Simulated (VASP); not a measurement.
# CoO (R-3m) in VASP: single point with PBE+U

Aim: the single point of CoO with PBE+U.

Everything below comes from runs of VASP 6.6.1. Logs are shortened: lines on timing, memory, paths and dates and some standing lists are left out, and cuts for length are marked.

## 1. The cell of the first run

Symmetry: R-3m, No. 166, trigonal system. Conventional cell: a = 3.011 Å, b = 3.011 Å, c = 7.320 Å, α = 90.00°, β = 90.00°, γ = 120.00°. Within 2.8 Å of Co (site symmetry -3m) lie 6 O at 2.12 Å. Within 2.8 Å of O (site symmetry -3m) lie 6 Co at 2.12 Å.

## 2. Single point, PBE+U, collinear spin, ferromagnetic start

The input, INCAR:

```
SYSTEM = CoO
PREC = Accurate ; ENCUT = 600
EDIFF = 1E-6 ; ISMEAR = 1
SIGMA = 0.1 ; LREAL = .False.
LASPH = .True. ; NELM = 200
ALGO = Normal ; ISIF = 2
LWAVE = .False. ; LCHARG = .False.
ISPIN = 2 ; MAGMOM = 2.5 0
LORBIT = 11 ; LMAXMIX = 4
LDAU = .True. ; LDAUTYPE = 2
LDAUL = 2 -1 ; LDAUU = 6 0
LDAUJ = 0 0 ; LDAUPRINT = 1
GGA = PE ; NBANDS = 18
GGA_COMPAT = .False.
```

The input, KPOINTS:

```
Automatic mesh
0
Gamma
  10 10 10
  0 0 0
```

The input, POSCAR:

```
CoO
1.0
    1.5054695585      0.8691832549      2.4399270000
   -1.5054695585      0.8691832549      2.4399270000
    0.0000000000     -1.7383665098      2.4399270000
Co O
1 1
Direct
    0.0000000000      0.0000000000      0.0000000000
    0.5000000000      0.5000000000      0.5000000000
```

Potentials or basis: VASP PAW PBE potentials, release 64 (Co, O).

Run with:

```
$ cat potpaw_PBE.64/Co/POTCAR potpaw_PBE.64/O/POTCAR > POTCAR
$ mpirun -np 1 vasp_std > vasp.out
```

OUTCAR:

```text
SYSTEM = CoO
   PREC = Accurate
   ENCUT = 600
   EDIFF = 1E-6
   ISMEAR = 1
   LREAL = .False.
   LASPH = .True.
   NELM = 200
   ISIF = 2
   ISPIN = 2
   LORBIT = 11
   GGA = PE

 ion  position               nearest neighbor table
   1  0.000  0.000  0.000-   2 2.12   2 2.12   2 2.12   2 2.12   2 2.12   2 2.12
   2  0.500  0.500  0.500-   1 2.12   1 2.12   1 2.12   1 2.12   1 2.12   1 2.12

  LATTYP: Found a trigonal (rhomboedric) cell.
 ALAT       =     2.9958574545
 COS(alpha) =     0.4949531563

  Lattice vectors:

 A1 = (   1.5054695585,   0.8691832549,   2.4399270000)
 A2 = (  -1.5054695585,   0.8691832549,   2.4399270000)
 A3 = (   0.0000000000,  -1.7383665098,   2.4399270000)

Analysis of symmetry for initial positions (statically):
=====================================================================
 Subroutine PRICEL returns:
 Original cell was already a primitive cell.

 Routine SETGRP: Setting up the symmetry group for a
 trigonal (rhombohedral) supercell.

 Subroutine GETGRP returns: Found 12 space group operations
 (whereof 12 operations were pure point group operations)
 out of a pool of 12 trial point group operations.

The static configuration has the point symmetry D_3d.

Analysis of symmetry for dynamics (positions and initial velocities):
=====================================================================
 Subroutine PRICEL returns:
 Original cell was already a primitive cell.

 Routine SETGRP: Setting up the symmetry group for a
 trigonal (rhombohedral) supercell.

 Subroutine GETGRP returns: Found 12 space group operations
 (whereof 12 operations were pure point group operations)
 out of a pool of 12 trial point group operations.

The dynamic configuration has the point symmetry D_3d.

Analysis of structural, dynamic, and magnetic symmetry:
=====================================================================
 Subroutine PRICEL returns:
 Original cell was already a primitive cell.

 Routine SETGRP: Setting up the symmetry group for a
 trigonal (rhombohedral) supercell.

 Subroutine GETGRP returns: Found 12 space group operations
 (whereof 12 operations were pure point group operations)
 out of a pool of 12 trial point group operations.

[... 167 lines left out ...]
  o =  0.5229  v =  0.0000  0.0000  0.0000  0.0000  0.0000 -0.0000  0.2769 -0.0000 -0.0000  0.9609      0.0000  0.0000  0.0000  0.0000  0.0000  0.0000  0.0000  0.0000  0.0000  0.0000
  o =  0.9728  v =  0.0000  0.0000  0.0000  0.0000  0.0000  0.0000 -0.0000 -1.0000  0.0000 -0.0000      0.0000  0.0000  0.0000  0.0000  0.0000  0.0000  0.0000  0.0000  0.0000  0.0000
  o =  0.9761  v =  0.0000  0.0000 -1.0000 -0.0000  0.0000  0.0000  0.0000  0.0000  0.0000  0.0000      0.0000  0.0000  0.0000  0.0000  0.0000  0.0000  0.0000  0.0000  0.0000  0.0000
  o =  0.9776  v = -0.8166  0.0000  0.0000 -0.5772  0.0000  0.0000  0.0000  0.0000  0.0000  0.0000      0.0000  0.0000  0.0000  0.0000  0.0000  0.0000  0.0000  0.0000  0.0000  0.0000
  o =  0.9776  v =  0.0000  0.5772  0.0000  0.0000  0.8166  0.0000  0.0000  0.0000  0.0000  0.0000      0.0000  0.0000  0.0000  0.0000  0.0000  0.0000  0.0000  0.0000  0.0000  0.0000
  o =  1.0260  v = -0.5772 -0.0000 -0.0000  0.8166 -0.0000  0.0000  0.0000  0.0000  0.0000  0.0000      0.0000  0.0000  0.0000  0.0000  0.0000  0.0000  0.0000  0.0000  0.0000  0.0000
  o =  1.0260  v =  0.0000 -0.8166  0.0000  0.0000  0.5772  0.0000  0.0000  0.0000  0.0000  0.0000      0.0000  0.0000  0.0000  0.0000  0.0000  0.0000  0.0000  0.0000  0.0000  0.0000

 number of electron      15.0000005 magnetization       2.9999905

 Free energy of the ion-electron system (eV)
  ---------------------------------------------------
  ext. energy  EPLUGINS =         0.00000000
  ---------------------------------------------------
  free energy    TOTEN  =       -10.45166239 eV

  energy without entropy =      -10.45247907  energy(sigma->0) =      -10.45193462

 E-fermi :   7.7977     XC(G=0): -12.4141

 val. band max:        7.7901496426   @ k =  -0.4000  -0.4000   0.3000
 cond. band min:       7.8047214334   @ k =  -0.2000   0.2000   0.2000
 fundamental gap:      0.0145717908
 Fermi energy:         7.7977238504

 spin component 1

 k-point     1 :       0.0000    0.0000    0.0000
  band No.  band energies     occupation
      1     -11.9879      1.00000
      2       1.4048      1.00000
      3       1.4048      1.00000
      4       1.8352      1.00000
      5       1.8352      1.00000
      6       2.4781      1.00000
[... 1001 lines left out ...]
     17      38.4248      0.00000
     18      39.6728      0.00000

 [... further k-points ...]

------------------------ aborting loop because EDIFF is reached ----------------------------------------

  FORCE on cell =-STRESS in cart. coord.  units (eV):
  Direction    XX          YY          ZZ          XY          YZ          ZX
  --------------------------------------------------------------------------------------
  -------------------------------------------------------------------------------------
  Total        0.1327762      0.1327762      0.0009906     -0.0000000      0.0000000     -0.0000000
  in kB       11.1050250     11.1050250      0.0828538     -0.0000000      0.0000000     -0.0000000
  external PRESSURE =       7.4309679 kB  Pullay stress =       0.0000000 kB

 VOLUME and BASIS-vectors are now :
 -----------------------------------------------------------------------------
  energy-cutoff  :      600.00
  volume of cell :       19.16
      direct lattice vectors                 reciprocal lattice vectors
     1.505469558  0.869183255  2.439927000     0.332122292  0.191750895  0.136616109
    -1.505469558  0.869183255  2.439927000    -0.332122292  0.191750895  0.136616109
     0.000000000 -1.738366510  2.439927000     0.000000000 -0.383501789  0.136616109

 POSITION                                       TOTAL-FORCE (eV/Angst)
 -----------------------------------------------------------------------------------
      0.00000      0.00000      0.00000        -0.000000     -0.000000      0.000000
      0.00000      0.00000      3.65989         0.000000      0.000000     -0.000000
 -----------------------------------------------------------------------------------
    total drift:                               -0.000000      0.000000     -0.000000

  FREE ENERGIE OF THE ION-ELECTRON SYSTEM (eV)
  ---------------------------------------------------
  free  energy   TOTEN  =       -10.4516623928 eV

  energy  without entropy=      -10.4524790720  energy(sigma->0) =      -10.45193462

 total charge

# of ion       s       p       d       tot
------------------------------------------
    1        0.302   0.372   7.171   7.844
    2        1.549   3.463   0.000   5.012
--------------------------------------------------
tot          1.850   3.835   7.171  12.856

 magnetization (x)

# of ion       s       p       d       tot
------------------------------------------
    1        0.020   0.017   2.765   2.803
    2        0.018   0.190   0.000   0.207
--------------------------------------------------
tot          0.038   0.206   2.765   3.010
```

OSZICAR:

```text
N       E                     dE             d eps       ncg     rms          rms(c)
DAV:   1     0.917830298274E+02    0.91783E+02   -0.72877E+03  8624   0.108E+03
DAV:   2    -0.499755123108E+01   -0.96781E+02   -0.82983E+02  8862   0.241E+02
DAV:   3    -0.111799862968E+02   -0.61824E+01   -0.60722E+01  9606   0.642E+01
[... 13 lines left out ...]
DAV:  17    -0.104515866801E+02   -0.11844E-03   -0.55981E-04 10784   0.147E-01    0.240E-02
DAV:  18    -0.104516381129E+02   -0.51433E-04   -0.20890E-04 10724   0.112E-01    0.132E-02
DAV:  19    -0.104516574667E+02   -0.19354E-04   -0.13077E-04 10792   0.930E-02    0.568E-03
DAV:  20    -0.104516620662E+02   -0.45995E-05   -0.95452E-05 10900   0.607E-02    0.255E-03
DAV:  21    -0.104516623928E+02   -0.32653E-06   -0.14144E-06  8304   0.154E-02
   1 F= -.10451662E+02 E0= -.10451935E+02  d E =0.816679E-03  mag=     3.0000
```

stdout:

```text
POSCAR found type information on POSCAR CoO
 POSCAR found :  2 types and       2 ions
 scaLAPACK will be used
 LDA part: xc-table for (Slater+PW92), standard interpolation
 POSCAR, INCAR and KPOINTS ok, starting setup
 FFT: planning ... GRIDC
 FFT: planning ... GRID_SOFT
 FFT: planning ... GRID
 WAVECAR not read
 entering main loop
```

Wall time 89 s (1 thread of Intel Xeon (Emerald Rapids), shared host); peak memory 0.21 GiB.

Results:

| Property | Result |
| --- | --- |
| Free energy | -10.4517 eV |
| Pressure | 0.7 GPa |
| Band gap on the k mesh | zero (filled and empty bands overlap) |
| Net moment | 3.00 μB per cell |
| Site moments | Co +2.80; O +0.21 μB |
| Valence electrons inside the program's atomic spheres | Co 7.84; O 5.01 |

Stress tensor (GPa, compression positive):
```
1.11 0.00 0.00
0.00 1.11 0.00
0.00 0.00 0.01
```

Eigenvalues of the final occupation matrices:
```tsv
site	spin	trace	eigenvalues
site 1 d	1	4.98	0.98 0.98 0.98 1.03 1.03
site 1 d	2	2.21	0.10 0.10 0.52 0.52 0.97
```

Caveat: a cell with one magnetic atom can't hold antiferromagnetic order, which such compounds often take. The state reached can hang on the start; a lower one may exist.
